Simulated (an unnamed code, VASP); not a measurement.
**Two plane-wave programs on NiO**

The input POSCAR:

```
NiO
1.0
    2.7830607900      0.0000000000      0.0000000000
   -1.3915303900      2.4102013400      0.0000000000
    0.0000000000      0.0000000000      2.7161294400
Ni O
1 1
Direct
    0.0000000000      0.0000000000      0.0000000000
    0.6666666667      0.3333333333      0.5000000000
```

The input INCAR.step1:

```
SYSTEM = NiO
PREC = Accurate
ENCUT = 520
EDIFF = 1E-5
ISMEAR = -1
SIGMA = 0.05
LREAL = .False.
LASPH = .True.
NELM = 150
ALGO = Normal
ISIF = 2
LWAVE = .True.
LCHARG = .False.
ISPIN = 2
MAGMOM = 1 0
LORBIT = 11
LMAXMIX = 4
GGA = PE
NBANDS = 19
```

Contents of INCAR.step2:

```
SYSTEM = NiO
PREC = Accurate
ENCUT = 520
EDIFF = 1E-7
ISMEAR = -1
SIGMA = 0.05
LREAL = .False.
LASPH = .True.
NELM = 150
ALGO = Normal
ISIF = 2
LWAVE = .False.
LCHARG = .False.
ISPIN = 2
MAGMOM = 1 0
LORBIT = 11
LMAXMIX = 4
GGA = PE
LHFCALC = .True.
HFSCREEN = 0.2079
PRECFOCK = Normal
ISTART = 1
NBANDS = 19
```

File KPOINTS:

```
Automatic mesh
0
Gamma
  6 6 5
  0 0 0
```

File input:

```
crystal:
  lattice:
    - [2.78306079, 0.0, 0.0]
    - [-1.39153039, 2.41020134, 0.0]
    - [0.0, 0.0, 2.71612944]
  atoms:
    - { symbol: Ni, position: [0.0, 0.0, 0.0], spin: 1.0 }
    - { symbol: O, position: [0.6666666667, 0.3333333333, 0.5] }
hamiltonian:
  xc: hse06
  pseudopotentials: { kind: paw }
magnetization:
  spin_polarized: true
kpoints:
  mp_grid: { grid: [6, 6, 5] }
  band_path:
    path:
      - [[0.0, 0.0, 0.0], [0.5, 0.0, 0.0], [0.3333333333, 0.3333333333, 0.0], [0.0, 0.0, 0.0], [0.0, 0.0, 0.5], [0.5, 0.0, 0.5], [0.3333333333, 0.3333333333, 0.5], [0.0, 0.0, 0.5]]
      - [[0.5, 0.0, 0.5], [0.5, 0.0, 0.0]]
      - [[0.3333333333, 0.3333333333, 0.0], [0.3333333333, 0.3333333333, 0.5]]
    npoints: 4
scf:
  occupations: { method: fermi_dirac, width: 0.05 }
  n_extra_bands: 6
output:
  forces: true
  stress: true
  eigenvalues: true
  fatbands: false
```

Alike in both runs: functional HSE06; k mesh 6 × 6 × 5; occupations fermi-dirac, width 0.05 eV; collinear spin.

|  | VASP | unnamed code |
| --- | --- | --- |
| version | VASP 6.6.1 | unnamed code |
| potentials or method | VASP PAW PBE potentials, release 64 (Ni, O) | unnamed-code PAW |
| plane-wave cutoff (eV) | 520 | 420 |
| valence electrons in the cell | 16 | 24 |
| task | single point | band structure |

VASP gave:

| Item | Value |
| --- | --- |
| gap on the k mesh at the Fermi level (eV) | 1.63 |
| least direct gap on the mesh (eV) | 2.32 |
| pressure (GPa) | 4.1 |
| traceless stress, the component that is largest in VASP (GPa) | -6.09 |
| net moment per atom (μB) | 1.00 |
| size of the moment on the site where the two differ most (μB) | 0.28 |

Q: Estimate the unnamed code's values.

A: gap on the k mesh at the Fermi level (eV): 1.72; least direct gap on the mesh (eV): 2.32; pressure (GPa): 3.9; traceless stress, the component that is largest in VASP (GPa): -6.05; net moment per atom (μB): 1.00; size of the moment on the site where the two differ most (μB): 0.28.

Site moments also hang on the region over which each program counts them. The functional is the same, so the differences come from potentials, cutoffs and numerics. VASP's potentials hold 16 valence electrons a cell and the unnamed code's 24, so a difference there can come from the potentials and not from the codes.

The k mesh is coarse, so the values compare programs but aren't converged. Noted on the unnamed code's run: the magnetic or orbital state may not be the lowest.

Cost of the runs:

- unnamed code: 66 s of wall time on 1 NVIDIA H100 GPU, with 2 threads of an AMD EPYC 7R13 (Zen 3).

Each time is that of a single run on a host shared with other jobs, which can slow it. A time includes anything else that the run computed. The unnamed code was a development build. These times show the scale of the cost.
